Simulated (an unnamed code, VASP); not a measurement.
# InGa3P4: VASP beside the unnamed code

The input INCAR:

```
SYSTEM = InGa3P4
  PREC = Accurate
  ENCUT = 520
  EDIFF = 1E-6
  ISMEAR = -1
  SIGMA = 0.02
  LREAL = .FALSE.
  LASPH = .TRUE.
  NELM = 80
  ALGO = Normal
  ISIF = 2
  LWAVE = .FALSE.
  LCHARG = .FALSE.
  GGA = PE
  NBANDS = 46
```

KPOINTS

```
regular mesh
0
G
  6 6 2
  0 0 0
```

File POSCAR:

```
InGa3P4
1.0
    3.9272950659      0.0000000000      0.0000000000
    0.0000000000      3.9272950659      0.0000000000
    0.0000000000      0.0000000000     11.1772444588
Ga P In
3 4 1
Direct
    0.0000000000      0.0000000000      0.7599994355
    0.5000000000      0.5000000000      0.0000000000
    0.0000000000      0.0000000000      0.2400005645
    0.0000000000      0.5000000000      0.8800760288
    0.5000000000      0.0000000000      0.1199239712
    0.0000000000      0.5000000000      0.3587159726
    0.5000000000      0.0000000000      0.6412840274
    0.5000000000      0.5000000000      0.5000000000
```

Input for the unnamed code:

```yaml
crystal:
  lattice:
    - [3.9272950659, 0.0, 0.0]
    - [0.0, 3.9272950659, 0.0]
    - [0.0, 0.0, 11.1772444588]
  atoms:
    - { symbol: Ga, position: [0.0, 0.0, 0.7599994355] }
    - { symbol: P, position: [0.0, 0.5, 0.8800760288] }
    - { symbol: Ga, position: [0.5, 0.5, 0.0] }
    - { symbol: P, position: [0.5, 0.0, 0.1199239712] }
    - { symbol: Ga, position: [0.0, 0.0, 0.2400005645] }
    - { symbol: P, position: [0.0, 0.5, 0.3587159726] }
    - { symbol: In, position: [0.5, 0.5, 0.5] }
    - { symbol: P, position: [0.5, 0.0, 0.6412840274] }
kpoints:
  mp_grid: { grid: [6, 6, 2] }
  band_path:
    path:
      - [[0.0, 0.0, 0.0], [0.0, 0.5, 0.0], [0.5, 0.5, -1.47696056498e-34], [0.0, 0.0, 0.0], [-1.327832180881e-51, 0.0, 0.5], [-1.327832180881e-51, 0.5, 0.5], [0.5, 0.5, 0.5], [-1.327832180881e-51, 0.0, 0.5]]
      - [[0.0, 0.5, 0.0], [-1.327832180881e-51, 0.5, 0.5]]
      - [[0.5, 0.5, -1.47696056498e-34], [0.5, 0.5, 0.5]]
    npoints: 10
hamiltonian:
  xc: pbe
scf:
  occupations: { method: fermi_dirac, width: 0.02 }
  n_extra_bands: 6
output:
  forces: true
  stress: true
  eigenvalues: true
```

Alike in both runs: task single point; functional PBE; k mesh 6 × 6 × 2; occupations fermi-dirac, width 0.02 eV; no spin polarisation.

|  | VASP | unnamed code |
| --- | --- | --- |
| version | VASP 6.6.1 | unnamed code |
| potentials or method | VASP PAW PBE potentials, release 64 (Ga_d, P, In_d) | plane waves, PAW |
| plane-wave cutoff (eV) | 520 | 420 |
| valence electrons in the cell | 72 | 72 |

|  | VASP | unnamed code | unnamed code less VASP |
| --- | --- | --- | --- |
| gap on the k mesh at the Fermi level (eV) | 1.30 | 1.31 | +0.003 |
| pressure (GPa) | 2.2 | 2.2 | +0.03 |
| rms of the force components (eV/Å) | 0.006 | 0.005 | -0.0009 |

Cost of the runs:

- unnamed code: 11 s of wall time on 4 threads of an Intel Xeon Platinum 8259CL (Skylake/Cascade Lake), started by `dft run input.yaml --threads 4 --pin off --max-ram 6451MiB --backend cpu --events-out ev --progress --plain --runs-dir out`.

Each run was timed once on a shared host, so it is rough. A time includes anything else that the run computed. The unnamed code was a development build. These times show the scale of the cost.
